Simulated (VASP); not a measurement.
# Al3GaN4 (P4/mmm) in VASP: further runs, part 2 of 2

VASP 6.6.1. Earlier steps stand in the parts before.

## Step 3: Single point, r2SCAN+rVV10

This run uses another cell than the first one, of 8.50 Å³/atom.

POSCAR

```
Al3GaN4
1.0
    2.8847941204      0.0000000000      0.0000000000
    0.0000000000      2.8847941204      0.0000000000
    0.0000000000      0.0000000000      8.1723565709
Al Ga N
3 1 4
Direct
    0.5000000000      0.5000000000      0.7462985244
    0.0000000000      0.0000000000      0.5000000000
    0.5000000000      0.5000000000      0.2537014756
    0.0000000000      0.0000000000      0.0000000000
    0.0000000000      0.0000000000      0.2554997451
    0.5000000000      0.5000000000      0.0000000000
    0.0000000000      0.0000000000      0.7445002549
    0.5000000000      0.5000000000      0.5000000000
```

INCAR.step1

```
SYSTEM = Al3GaN4
PREC = Accurate
ENCUT = 520
ISMEAR = -1
SIGMA = 0.03
LREAL = .False.
LASPH = .True.
NELM = 60
NBANDS = 31
GGA = PE
ALGO = Normal
EDIFF = 1E-4
LWAVE = .True.
LCHARG = .False.
```

INCAR.step2

```
SYSTEM = Al3GaN4
PREC = Accurate
ENCUT = 520
EDIFF = 1E-6
ISMEAR = -1
SIGMA = 0.03
LREAL = .False.
LASPH = .True.
NELM = 60
ALGO = Normal
ISIF = 2
LWAVE = .False.
LCHARG = .False.
METAGGA = R2SCAN
LMIXTAU = .True.
LUSE_VDW = .True.
IVDW_NL = 2
BPARAM = 11.95
CPARAM = 0.0093
NBANDS = 31
ISTART = 1
```

KPOINTS

```
Automatic mesh
0
Gamma
  10 10 4
  0 0 0
```

Potentials or basis: VASP PAW PBE potentials, release 64 (Al, Ga_d, N).

Run with:

```console
$ cat potpaw_PBE.64/Al/POTCAR potpaw_PBE.64/Ga_d/POTCAR potpaw_PBE.64/N/POTCAR > POTCAR
$ cp INCAR.step1 INCAR
$ mpirun -np 1 vasp_std > vasp.out
$ cp INCAR.step2 INCAR
$ mpirun -np 1 vasp_std > vasp.out
```

OUTCAR:

```text
SYSTEM = Al3GaN4
   PREC = Accurate
   ENCUT = 520
   EDIFF = 1E-6
   ISMEAR = -1
   LREAL = .False.
   LASPH = .True.
   NELM = 60
   ISIF = 2
   METAGGA = R2SCAN
   IVDW_NL = 2
   BPARAM = 11.95
   ISTART = 1

 ion  position               nearest neighbor table
   1  0.500  0.500  0.746-   8 2.01   7 2.04   7 2.04   7 2.04   7 2.04   6 2.07   2 2.87   2 2.87
                             2 2.87   2 2.87   4 2.91   4 2.91   4 2.91   4 2.91
   2  0.000  0.000  0.500-   5 2.00   7 2.00   8 2.04   8 2.04   8 2.04   8 2.04   3 2.87   3 2.87
                             1 2.87   3 2.87   1 2.87   1 2.87   3 2.87   1 2.87
   3  0.500  0.500  0.254-   8 2.01   5 2.04   5 2.04   5 2.04   5 2.04   6 2.07   2 2.87   2 2.87
                             2 2.87   2 2.87   4 2.91   4 2.91   4 2.91   4 2.91
   4  0.000  0.000  0.000-   6 2.04   6 2.04   6 2.04   6 2.04   7 2.09   5 2.09   3 2.91   3 2.91
                             1 2.91   3 2.91   1 2.91   1 2.91   3 2.91   1 2.91
   5  0.000  0.000  0.255-   2 2.00   3 2.04   3 2.04   3 2.04   3 2.04   4 2.09
   6  0.500  0.500  0.000-   4 2.04   4 2.04   4 2.04   4 2.04   1 2.07   3 2.07
   7  0.000  0.000  0.745-   2 2.00   1 2.04   1 2.04   1 2.04   1 2.04   4 2.09
   8  0.500  0.500  0.500-   1 2.01   3 2.01   2 2.04   2 2.04   2 2.04   2 2.04

  LATTYP: Found a simple tetragonal cell.
 ALAT       =     2.8847941204
 C/A-ratio  =     2.8329080793

  Lattice vectors:

 A1 = (   2.8847941204,   0.0000000000,   0.0000000000)
 A2 = (   0.0000000000,   2.8847941204,   0.0000000000)
 A3 = (   0.0000000000,   0.0000000000,   8.1723565709)

Analysis of symmetry for initial positions (statically):
=====================================================================
 Subroutine PRICEL returns:
 Original cell was already a primitive cell.

 Routine SETGRP: Setting up the symmetry group for a
 simple tetragonal supercell.

 Subroutine GETGRP returns: Found 16 space group operations
 (whereof 16 operations were pure point group operations)
 out of a pool of 16 trial point group operations.

The static configuration has the point symmetry D_4h.

[... 150 lines left out ...]
   LHFCALC =     F    Hartree Fock is set to
   AEXX    =    0.0000 exact exchange contribution
   IVDW_NL    =     2    kernel type
   BPARAM     =11.9500
   IVDW    =     0    specifies the selected vdW correction
   LEPSILON=     F    determine dielectric tensor
   LRPA    =     F    only Hartree local field effects (RPA)
 non-spin polarized calculation
  energy-cutoff  :      520.00
  volume of cell :       68.01
 maximum number of plane-waves:      1862
 NGX is ok and might be reduce to    24

 number of electron      42.0000010 magnetization

 Free energy of the ion-electron system (eV)
  ---------------------------------------------------
  ext. energy  EPLUGINS =         0.00000000
  ---------------------------------------------------
  free energy    TOTEN  =       -76.58725789 eV

  energy without entropy =      -76.58725789  energy(sigma->0) =      -76.58725789

 E-fermi :   9.8267     XC(G=0): -13.2949

 val. band max:        9.2207771551   @ k =   0.5000   0.0000   0.0000
 cond. band min:      12.3996131662   @ k =   0.5000   0.5000   0.0000
 fundamental gap:      3.1788360111
 Fermi energy:         9.8267384528

 k-point     1 :       0.0000    0.0000    0.0000
  band No.  band energies     occupation
      1      -9.1226      2.00000
      2      -7.8027      2.00000
      3      -7.3808      2.00000
      4      -5.9568      2.00000
      5      -4.9878      2.00000
      6      -4.7041      2.00000
[... 805 lines left out ...]
     30      20.9426      0.00000
     31      21.3245      0.00000

 [... further k-points ...]

------------------------ aborting loop because EDIFF is reached ----------------------------------------

  FORCE on cell =-STRESS in cart. coord.  units (eV):
  Direction    XX          YY          ZZ          XY          YZ          ZX
  --------------------------------------------------------------------------------------
  -------------------------------------------------------------------------------------
  Total       -0.0386704     -0.0386704     -0.0313162      0.0000000      0.0000000      0.0000000
  in kB       -0.9109871     -0.9109871     -0.7377394      0.0000000      0.0000000      0.0000000
  external PRESSURE =      -0.8532378 kB  Pullay stress =       0.0000000 kB

 VOLUME and BASIS-vectors are now :
 -----------------------------------------------------------------------------
  energy-cutoff  :      520.00
  volume of cell :       68.01
      direct lattice vectors                 reciprocal lattice vectors
     2.884794120  0.000000000  0.000000000     0.346645188  0.000000000  0.000000000
     0.000000000  2.884794120  0.000000000     0.000000000  0.346645188  0.000000000
     0.000000000  0.000000000  8.172356571     0.000000000  0.000000000  0.122363726

 POSITION                                       TOTAL-FORCE (eV/Angst)
 -----------------------------------------------------------------------------------
      1.44240      1.44240      6.09902        -0.000000     -0.000000     -0.012385
      0.00000      0.00000      4.08618         0.000000      0.000000      0.000000
      1.44240      1.44240      2.07334         0.000000     -0.000000      0.012385
      0.00000      0.00000      0.00000         0.000000      0.000000      0.000000
      0.00000      0.00000      2.08804         0.000000      0.000000      0.040073
      1.44240      1.44240      0.00000         0.000000      0.000000      0.000000
      0.00000      0.00000      6.08432         0.000000      0.000000     -0.040073
      1.44240      1.44240      4.08618         0.000000      0.000000      0.000000
 -----------------------------------------------------------------------------------
    total drift:                                0.000000      0.000000      0.000000

  FREE ENERGIE OF THE ION-ELECTRON SYSTEM (eV)
  ---------------------------------------------------
  free  energy   TOTEN  =       -76.5872578934 eV

  energy  without entropy=      -76.5872578933  energy(sigma->0) =      -76.58725789
```

It took 13 min on 1 thread of AMD EPYC 7R43 (Zen 3), shared host; peak memory 0.38 GiB.

Results:

- Free energy: -76.5873 eV
- Pressure: -0.1 GPa
- Largest force: 0.040 eV/Å
- Band gap on the k mesh: 3.18 eV (least direct gap 3.84 eV)

Forces on the atoms (eV/Å):
```
Al   0.000  0.000 -0.012
Al   0.000  0.000  0.000
Al   0.000  0.000  0.012
Ga   0.000  0.000  0.000
N    0.000  0.000  0.040
N    0.000  0.000  0.000
N    0.000  0.000 -0.040
N    0.000  0.000  0.000
```

Caveat: the PAW data sets were made with another functional, which shifts forces and pressure a little.

## Step 4: Relaxation of cell and atoms, PBEsol

This run uses another cell than the first one, of 10.65 Å³/atom.

INCAR

```
SYSTEM = Al3GaN4
ALGO     = Normal         ! electronic algorithm
EDIFF    = 1E-6           ! SCF threshold, eV
EDIFFG   = -0.01          ! ionic threshold
ENCUT    = 600            ! plane-wave cutoff, eV
GGA      = PS             ! functional
IBRION   = 2              ! ionic algorithm
ISIF     = 3              ! what is computed and relaxed
ISMEAR   = -1             ! smearing method
LASPH    = .True.         ! aspherical terms in the spheres
LCHARG   = .False.        ! write CHGCAR
LREAL    = .False.        ! projectors in reciprocal space
LWAVE    = .False.        ! write WAVECAR
NELM     = 80             ! most SCF steps
NSW      = 100            ! ionic steps
PREC     = Accurate       ! precision mode
SIGMA    = 0.03           ! smearing width, eV
```

KPOINTS

```
k-points
0
Gamma
  6 6 4
  0 0 0
```

POSCAR

```
Al3GaN4
1.0
    3.1166594900      0.0000000000      0.0000000000
    0.0000000000      3.1166594900      0.0000000000
    0.0000000000      0.0000000000      8.7711237800
Al Ga N
3 1 4
Direct
    0.5000000000      0.5000000000      0.7543159800
    0.0000000000      0.0000000000      0.5000000000
    0.5000000000      0.5000000000      0.2456840200
    0.0000000000      0.0000000000      0.0000000000
    0.0000000000      0.0000000000      0.2496591400
    0.5000000000      0.5000000000      0.0000000000
    0.0000000000      0.0000000000      0.7503408600
    0.5000000000      0.5000000000      0.5000000000
```

Run with:

```console
$ cat potpaw_PBE.64/Al/POTCAR potpaw_PBE.64/Ga_d/POTCAR potpaw_PBE.64/N/POTCAR > POTCAR
$ mpirun -np 1 vasp_std > vasp.out
```

It took 13 min on 1 thread of AMD EPYC 7R43 (Zen 3), shared host; peak memory 0.24 GiB.

The run converged. Its results:

```yaml
Free_energy: -58.4588 eV
Relaxed_volume: 8.57 Å³/atom
Relaxed_cell: a = 2.892 Å, b = 2.892 Å, c = 8.193 Å, α = 90.00°, β = 90.00°, γ = 90.00°
Space_group_after_relaxing_to_0.1_Å: P4/mmm (No. 123)
Energy_gained_by_relaxing: 283.3 meV/atom
Ionic_steps: 11
Pressure_after_relaxing: 0.1 GPa
Largest_force_after_relaxing: 0.008 eV/Å
Band_gap_on_the_k_mesh: 2.45 eV (least direct gap 3.05 eV)
```

Forces on the atoms (eV/Å):
```
Al   0.000  0.000 -0.008
Al   0.000  0.000  0.000
Al   0.000  0.000  0.008
Ga   0.000  0.000  0.000
N    0.000  0.000 -0.006
N    0.000  0.000  0.000
N    0.000  0.000  0.006
N    0.000  0.000  0.000
```

Step by step:
```csv
step,energy change (eV),largest force (eV/Å),pressure (GPa),volume (Å³)
1,0.0000,0.3379,-35.20,85.20
2,-0.9756,0.8135,49.43,59.48
3,-2.2112,0.6295,-0.70,68.83
4,-2.2118,0.6354,0.44,68.52
5,-2.2525,0.2790,0.55,68.42
6,-2.2654,0.1098,0.91,68.32
7,-2.2654,0.1030,0.94,68.32
8,-2.2653,0.0794,-1.05,68.86
9,-2.2666,0.0149,-0.07,68.57
10,-2.2666,0.0160,-0.05,68.57
11,-2.2666,0.0082,0.11,68.54
```

Final structure:
```
Al Ga N
1.0
     2.89236    0.00000    0.00000
     0.00000    2.89236    0.00000
     0.00000    0.00000    8.19334
Al Ga N
3 1 4
Cartesian
  1.4462 1.4462 6.1162
  2.8924 0.0000 4.0967
  1.4462 1.4462 2.0771
  2.8924 0.0000 0.0000
  0.0000 2.8924 2.0935
  1.4462 1.4462 0.0000
  0.0000 0.0000 6.0998
  1.4462 1.4462 4.0967
```

Levels at points of the mesh, in eV from the valence-band top:
```
           k point  band 19  band 20  band 21  band 22  band 23  band 24
(0.00, 0.00, 0.00)    -0.06    -0.04    -0.04     3.01     4.93     5.57
(0.50, 0.00, 0.00)    -0.97    -0.48     0.00     5.63     5.72     7.77
(0.50, 0.50, 0.00)    -2.81    -2.81    -2.75     2.45     4.22     5.84
(0.00, 0.00, 0.50)    -0.77    -0.38    -0.38     3.47     5.22     5.71
(0.50, 0.00, 0.50)    -1.00    -1.00     0.00     6.50     6.80     7.04
(0.50, 0.50, 0.50)    -3.48    -3.37    -3.34     3.33     5.60     5.73
```

Caveat: the volume moved by over 15 % at a fixed basis, so the end points are rough; the PAW data sets were made with another functional, which shifts forces and pressure a little. A k mesh can miss the band edges.

## Step 5: Overview

| task | level | cell | k mesh | cutoff (eV) | gap on the mesh (eV) | pressure (GPa) | largest force (eV/Å) |
| --- | --- | --- | --- | --- | --- | --- | --- |
| single point | PBEsol | a = 2.893, b = 2.893, c = 8.194 Å, 8 atoms, atomic positions A | 6 × 6 × 4 | 520 | 2.44 | 0.1 | 0.01 |
| single point | r2SCAN+rVV10 | a = 2.885, b = 2.885, c = 8.172 Å, 8 atoms, atomic positions B | 10 × 10 × 4 | 520 | 3.18 | -0.1 | 0.04 |
| relaxation of cell and atoms | PBEsol | relaxed from a = 3.117, b = 3.117, c = 8.771 Å, 8 atoms, atomic positions C | 6 × 6 × 4 | 600 | 2.45 | 0.1 | 0.01 |

Alike in all rows: potentials or basis VASP PAW PBE potentials, release 64 (Al, Ga_d, N); no spin polarisation; smearing fermi-dirac 0.03 eV.

Caveats: the PAW data sets were made with another functional, which shifts forces and pressure a little; the volume moved by over 15 % at a fixed basis, so the end points are rough (at least some runs).

Total energies depend on the potentials used, so only differences within one code and one set of settings carry meaning.
